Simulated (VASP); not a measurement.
# Al5P2 (F-43m) in VASP: single point with PBE

Aim: the single point of Al5P2 with PBE.

Everything below comes from runs of VASP 6.6.1. Logs are shortened: lines on timing, memory, paths and dates and some standing lists are left out, and cuts for length are marked.

## Step 1: The cell of the first run

The structure is cubic, space group F-43m (No. 216). The conventional cell has a = 8.779 Å, b = 8.779 Å, c = 8.779 Å, α = 90.00°, β = 90.00°, γ = 90.00°. Within 4.9 Å of Al (site symmetry -43m) lie 12 Al at 3.72 Å and 8 P at 3.80 Å. Al (site symmetry 3m) has 1 P at 2.25 Å and 3 Al at 2.54 Å within 3.0 Å. Within 4.7 Å of P (site symmetry -43m) lie 16 Al at 3.60 to 3.80 Å and 6 P at 4.39 Å. Within 3.0 Å of P (site symmetry -43m) lie 4 Al at 2.25 Å.

The cell was generated, and may not be a known phase.

## Step 2: Single point, PBE

Contents of INCAR:

```
SYSTEM = Al5P2
PREC = Accurate
ENCUT = 500
EDIFF = 1E-6
ISMEAR = 0
SIGMA = 0.2
LREAL = .False.
LASPH = .True.
NELM = 120
ALGO = Normal
ISIF = 2
LWAVE = .False.
LCHARG = .True.
GGA = PE
LELF = .True.
LVHAR = .True.
NBANDS = 22
GGA_COMPAT = .False.
```

Contents of KPOINTS:

```
Automatic mesh
0
Gamma
  4 4 4
  0 0 0
```

Contents of POSCAR:

```
Al5P2
1.0
    0.0000000000      4.3895350879      4.3895350879
    4.3895350879      0.0000000000      4.3895350879
    4.3895350879      4.3895350879      0.0000000000
Al P
5 2
Direct
    0.5000000000      0.5000000000      0.5000000000
    0.8978433709      0.8978433709      0.8978433709
    0.8978433709      0.8978433709      0.3064698873
    0.8978433709      0.3064698873      0.8978433709
    0.3064698873      0.8978433709      0.8978433709
    0.2500000000      0.2500000000      0.2500000000
    0.7500000000      0.7500000000      0.7500000000
```

Potentials or basis: VASP PAW PBE potentials, release 64 (Al, P).

The run is started by

```bash
cat potpaw_PBE.64/Al/POTCAR potpaw_PBE.64/P/POTCAR > POTCAR
mpirun -np 1 vasp_std > vasp.out
```

OUTCAR:

```text
SYSTEM = Al5P2
   PREC = Accurate
   ENCUT = 500
   EDIFF = 1E-6
   ISMEAR = 0
   LREAL = .False.
   LASPH = .True.
   NELM = 120
   ISIF = 2
   GGA = PE

 ion  position               nearest neighbor table
   1  0.500  0.500  0.500-
   2  0.898  0.898  0.898-   7 2.25   4 2.54   5 2.54   3 2.54
   3  0.898  0.898  0.306-   7 2.25   4 2.54   5 2.54   2 2.54
   4  0.898  0.306  0.898-   7 2.25   3 2.54   5 2.54   2 2.54
   5  0.306  0.898  0.898-   7 2.25   3 2.54   4 2.54   2 2.54
   6  0.250  0.250  0.250-
   7  0.750  0.750  0.750-   2 2.25   3 2.25   4 2.25   5 2.25

  LATTYP: Found a face centered cubic cell.
 ALAT       =     8.7790701758

  Lattice vectors:

 A1 = (   0.0000000000,   4.3895350879,   4.3895350879)
 A2 = (   4.3895350879,   0.0000000000,   4.3895350879)
 A3 = (   4.3895350879,   4.3895350879,   0.0000000000)

Analysis of symmetry for initial positions (statically):
=====================================================================
 Subroutine PRICEL returns:
 Original cell was already a primitive cell.

 Routine SETGRP: Setting up the symmetry group for a
 face centered cubic supercell.

 Subroutine GETGRP returns: Found 24 space group operations
 (whereof 24 operations were pure point group operations)
 out of a pool of 48 trial point group operations.

The static configuration has the point symmetry T_d .

Analysis of symmetry for dynamics (positions and initial velocities):
=====================================================================
 Subroutine PRICEL returns:
 Original cell was already a primitive cell.

 Routine SETGRP: Setting up the symmetry group for a
 face centered cubic supercell.

 Subroutine GETGRP returns: Found 24 space group operations
 (whereof 24 operations were pure point group operations)
 out of a pool of 48 trial point group operations.

The dynamic configuration has the point symmetry T_d .

 Subroutine INISYM returns: Found 24 space group operations
 (whereof 24 operations are pure point group operations),
 and found     1 'primitive' translations

----------------------------------------------------------------------------------------

                                     Primitive cell

  volume of cell :     169.1553

  direct lattice vectors                    reciprocal lattice vectors
     0.000000000  4.389535088  4.389535088    -0.113907279  0.113907279  0.113907279
     4.389535088  0.000000000  4.389535088     0.113907279 -0.113907279  0.113907279
     4.389535088  4.389535088  0.000000000     0.113907279  0.113907279 -0.113907279

  length of vectors
     6.207740054  6.207740054  6.207740054     0.197293195  0.197293195  0.197293195

  position of ions in fractional coordinates (direct lattice)
     0.500000000  0.500000000  0.500000000
     0.897843371  0.897843371  0.897843371
     0.897843371  0.897843371  0.306469887
     0.897843371  0.306469887  0.897843371
     0.306469887  0.897843371  0.897843371
     0.250000000  0.250000000  0.250000000
     0.750000000  0.750000000  0.750000000

  ion indices of the primitive-cell ions
   primitive index   ion index
                 1           1
                 2           2
                 3           3
                 4           4
                 5           5
                 6           6
                 7           7

----------------------------------------------------------------------------------------

 KPOINTS: Automatic mesh

Automatic generation of k-mesh.
 Grid dimensions read from file:
 generate k-points for:    4    4    4

 Generating k-lattice:

  Cartesian coordinates                     Fractional coordinates (reciprocal lattice)
    -0.028476820  0.028476820  0.028476820     0.250000000  0.000000000  0.000000000
     0.028476820 -0.028476820  0.028476820     0.000000000  0.250000000  0.000000000
     0.028476820  0.028476820 -0.028476820     0.000000000  0.000000000  0.250000000

  Length of vectors
     0.049323299  0.049323299  0.049323299

  Shift w.r.t. Gamma in fractional coordinates (k-lattice)
     0.000000000  0.000000000  0.000000000

 Subroutine IBZKPT returns following result:
 ===========================================

 Found      8 irreducible k-points:

 Following reciprocal coordinates:
            Coordinates               Weight
  0.000000  0.000000  0.000000      1.000000
  0.250000  0.000000  0.000000      8.000000
  0.500000  0.000000  0.000000      4.000000
  0.250000  0.250000  0.000000      6.000000
  0.500000  0.250000  0.000000     24.000000
 -0.250000  0.250000  0.000000     12.000000
  0.500000  0.500000  0.000000      3.000000
 -0.250000  0.500000  0.250000      6.000000
   k-points           NKPTS =      8   k-points in BZ     NKDIM =      8   number of bands    NBANDS=     22
   number of dos      NEDOS =    301   number of ions     NIONS =      7
   total plane-waves  NPLWV = 110592
   dimension x,y,z NGX =    48 NGY =   48 NGZ =   48
   dimension x,y,z NGXF=    96 NGYF=   96 NGZF=   96
   ions per type =               5   2
   NGX,Y,Z   is equivalent  to a cutoff of  12.85, 12.85, 12.85 a.u.
   NGXF,Y,Z  is equivalent  to a cutoff of  25.71, 25.71, 25.71 a.u.
 SYSTEM =  Al5P2
   PREC   = accura    normal or accurate (medium, high low for compatibility)
   ISTART =      0    job   : 0-new  1-cont  2-samecut
   ICHARG =      2    charge: 1-file 2-atom 10-const
   ISPIN  =      1    spin polarized calculation?
   LNONCOLLINEAR =      F non collinear calculations
   LSORBIT =      F    spin-orbit coupling
   LASPH  =      T    aspherical Exc in radial PAW
   ENCUT  =  500.0 eV  36.75 Ry    6.06 a.u.  11.32 11.32 11.32*2*pi/ulx,y,z
   NELM   =    120;   NELMIN=  2; NELMDL= -5     # of ELM steps
   EDIFF  = 0.1E-05   stopping-criterion for ELM
   LREAL  =      F    real-space projection
   EDIFFG = 0.1E-04   stopping-criterion for IOM
   NSW    =      0    number of steps for IOM
   IBRION =     -1    ionic relax: 0-MD 1-quasi-New 2-CG
   NFREE  =      0    steps in history (QN), initial steepest desc. (CG)
   ISIF   =      2    stress and relaxation
   ISYM   =      2    0-nonsym 1-usesym 2-fastsym
   POTIM  = 0.5000    time-step for ionic-motion
   TEBEG  =    0.0;   TEEND  =   0.0 temperature during run
   PSTRESS=    0.0 pullay stress
   NELECT =      25.0000    total number of electrons
   NUPDOWN=      -1.0000    fix difference up-down
   EMIN   =  10.00;   EMAX   =-10.00  energy-range for DOS
   EFERMI =   0.00;   METHOD = LEGACY
   ISMEAR =     0;   SIGMA  =   0.20  broadening in eV -4-tet -1-fermi 0-gaus
   EFERMI_NEDOS =   21; number of points for ismear=-14 and -15
   IALGO  =     38    algorithm
   IMIX   =      4    mixing-type and parameters
     AMIX     =   0.40;   BMIX     =  1.00
     AMIX_MAG =   1.60;   BMIX_MAG =  1.00
  volume/ion in A,a.u.               =      24.17       163.07
  Fermi-wavevector in a.u.,A,eV,Ry     =   0.865552  1.635655 10.193208  0.749180
  Thomas-Fermi vector in A             =   1.983811
   LORBIT       =      0    0 simple, 1 ext, 2 COOP (PROOUT), +10 PAW based schemes
   GGA     = PE    functional components
   LHFCALC =     F    Hartree Fock is set to
   AEXX    =    0.0000 exact exchange contribution
   IVDW    =     0    specifies the selected vdW correction
   LEPSILON=     F    determine dielectric tensor
   LRPA    =     F    only Hartree local field effects (RPA)
 non-spin polarized calculation
 Gauss-broadening in eV      SIGMA  =   0.20
  energy-cutoff  :      500.00
  volume of cell :      169.16
 maximum number of plane-waves:      4314
 NGX is ok and might be reduce to    48

 number of electron      24.9999999 magnetization

 Free energy of the ion-electron system (eV)
  ---------------------------------------------------
  ext. energy  EPLUGINS =         0.00000000
  ---------------------------------------------------
  free energy    TOTEN  =       -24.58342263 eV

  energy without entropy =      -24.48124920  energy(sigma->0) =      -24.53233591

 E-fermi :   4.2311     XC(G=0):  -8.7444

 val. band max:        4.1955293695   @ k =   0.5000   0.2500   0.0000
 cond. band min:       4.2481015224   @ k =   0.2500   0.2500   0.0000
 fundamental gap:      0.0525721529
 Fermi energy:         4.2311470912

 k-point     1 :       0.0000    0.0000    0.0000
  band No.  band energies     occupation
      1      -7.8983      2.00000
      2      -4.9585      2.00000
      3      -2.7377      2.00000
      4      -0.9794      2.00000
      5      -0.9794      2.00000
      6      -0.9794      2.00000
[... 14 lines left out ...]
     21       9.8814      0.00000
     22       9.8814      0.00000

 k-point     2 :       0.2500    0.0000    0.0000
  band No.  band energies     occupation
      1      -7.8190      2.00000
      2      -4.9956      2.00000
      3      -3.1460      2.00000
      4      -1.0866      2.00000
      5      -1.0866      2.00000
      6      -1.0034      2.00000
[... 14 lines left out ...]
     21       8.7129      0.00000
     22       8.7129      0.00000

 k-point     3 :       0.5000    0.0000    0.0000
  band No.  band energies     occupation
      1      -7.7329      2.00000
      2      -5.0312      2.00000
      3      -3.4964      2.00000
      4      -1.1945      2.00000
      5      -1.1756      2.00000
      6      -1.1756      2.00000
[... 14 lines left out ...]
     21       8.6660      0.00000
     22       8.9279      0.00000

 k-point     4 :       0.2500    0.2500    0.0000
  band No.  band energies     occupation
      1      -7.7950      2.00000
      2      -4.9654      2.00000
      3      -3.3161      2.00000
      4      -1.2989      2.00000
      5      -1.2989      2.00000
      6      -0.6433      2.00000
[... 14 lines left out ...]
     21       8.6953      0.00000
     22       8.6953      0.00000

 k-point     5 :       0.5000    0.2500    0.0000
  band No.  band energies     occupation
      1      -7.7119      2.00000
      2      -4.9233      2.00000
      3      -3.7474      2.00000
      4      -1.6691      2.00000
      5      -1.3797      2.00000
      6      -0.4191      2.00000
[... 14 lines left out ...]
     21       7.7568      0.00000
     22       8.0916      0.00000

 k-point     6 :      -0.2500    0.2500    0.0000
  band No.  band energies     occupation
      1      -7.7377      2.00000
      2      -4.9701      2.00000
      3      -3.5781      2.00000
      4      -1.6186      2.00000
      5      -1.1914      2.00000
      6      -0.5133      2.00000
[... 14 lines left out ...]
     21       7.8450      0.00000
     22       8.0583      0.00000

 k-point     7 :       0.5000    0.5000    0.0000
  band No.  band energies     occupation
      1      -7.6895      2.00000
      2      -4.8023      2.00000
      3      -3.9890      2.00000
      4      -1.5423      2.00000
      5      -1.5423      2.00000
      6      -0.8824      2.00000
[... 14 lines left out ...]
     21       7.4198      0.00000
     22       7.4198      0.00000

 k-point     8 :      -0.2500    0.5000    0.2500
  band No.  band energies     occupation
      1      -7.6862      2.00000
      2      -4.8382      2.00000
      3      -3.9574      2.00000
      4      -1.9537      2.00000
      5      -1.2792      2.00000
      6      -0.0812      2.00000
[... 14 lines left out ...]
     21       7.8887      0.00000
     22       7.8917      0.00000

------------------------ aborting loop because EDIFF is reached ----------------------------------------

  FORCE on cell =-STRESS in cart. coord.  units (eV):
  Direction    XX          YY          ZZ          XY          YZ          ZX
  --------------------------------------------------------------------------------------
  -------------------------------------------------------------------------------------
  Total        0.5040419      0.5040419      0.5040419     -0.0000000      0.0000000      0.0000000
  in kB        4.7741014      4.7741014      4.7741014     -0.0000000      0.0000000      0.0000000
  external PRESSURE =       4.7741014 kB  Pullay stress =       0.0000000 kB

 VOLUME and BASIS-vectors are now :
 -----------------------------------------------------------------------------
  energy-cutoff  :      500.00
  volume of cell :      169.16
      direct lattice vectors                 reciprocal lattice vectors
     0.000000000  4.389535088  4.389535088    -0.113907279  0.113907279  0.113907279
     4.389535088  0.000000000  4.389535088     0.113907279 -0.113907279  0.113907279
     4.389535088  4.389535088  0.000000000     0.113907279  0.113907279 -0.113907279

 POSITION                                       TOTAL-FORCE (eV/Angst)
 -----------------------------------------------------------------------------------
      4.38954      4.38954      4.38954        -0.000000     -0.000000     -0.000000
      7.88223      7.88223      7.88223         0.048331      0.048331      0.048331
      5.28638      5.28638      7.88223        -0.048331     -0.048331      0.048331
      5.28638      7.88223      5.28638        -0.048331      0.048331     -0.048331
      7.88223      5.28638      5.28638         0.048331     -0.048331     -0.048331
      2.19477      2.19477      2.19477        -0.000000     -0.000000     -0.000000
      6.58430      6.58430      6.58430        -0.000000     -0.000000     -0.000000
 -----------------------------------------------------------------------------------
    total drift:                                0.000000      0.000000      0.000000

  FREE ENERGIE OF THE ION-ELECTRON SYSTEM (eV)
  ---------------------------------------------------
  free  energy   TOTEN  =       -24.5834226270 eV

  energy  without entropy=      -24.4812492013  energy(sigma->0) =      -24.53233591
```

Wall time 99 s (1 thread of Intel Xeon 8481C, shared host); peak memory 0.31 GiB.

What came out:

```
Free energy            : -24.5834 eV
Pressure               : 0.5 GPa
Largest force          : 0.084 eV/Å
Band gap on the k mesh : zero (an odd number of electrons rules out a gap without spin polarisation)
```

Forces in eV/Å, atoms in the order of the input:
```
Al   0.000  0.000  0.000
Al   0.048  0.048  0.048
Al  -0.048 -0.048  0.048
Al  -0.048  0.048 -0.048
Al   0.048 -0.048 -0.048
P    0.000  0.000  0.000
P    0.000  0.000  0.000
```

The gap in the log of VASP goes by the Fermi energy; the results here count the filled bands.